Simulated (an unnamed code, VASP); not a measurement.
**Two plane-wave programs on YN**

```
Y N
1.0
     0.00000    2.63933    2.63933
     2.63933    0.00000    2.63933
     2.63933    2.63933    0.00000
Y N
1 1
Direct
  0.00000 0.00000 0.00000
  0.25000 0.25000 0.25000
```

Alike in both runs: functional PBE; k mesh 12 × 12 × 12; occupations fermi-dirac, width 0.08 eV; no spin polarisation.

The unnamed code relaxed the structure, and its values are those at the end. VASP's run is a single point on that final structure, the one shown.

|  | VASP | unnamed code |
| --- | --- | --- |
| version | VASP 6.6.1 | unnamed code |
| potentials or method | VASP PAW PBE potentials, release 64 (Y_sv, N) | PAW with the unnamed code's default frozen-core files, scalar-relativistic |
| plane-wave cutoff (eV) | 600 | 420 |
| valence electrons in the cell | 16 | 16 |

|  | VASP | unnamed code | unnamed code less VASP |
| --- | --- | --- | --- |
| pressure (GPa) | -0.2 | 0.0 | +0.24 |

The functional is the same, so the differences come from potentials, cutoffs and numerics.
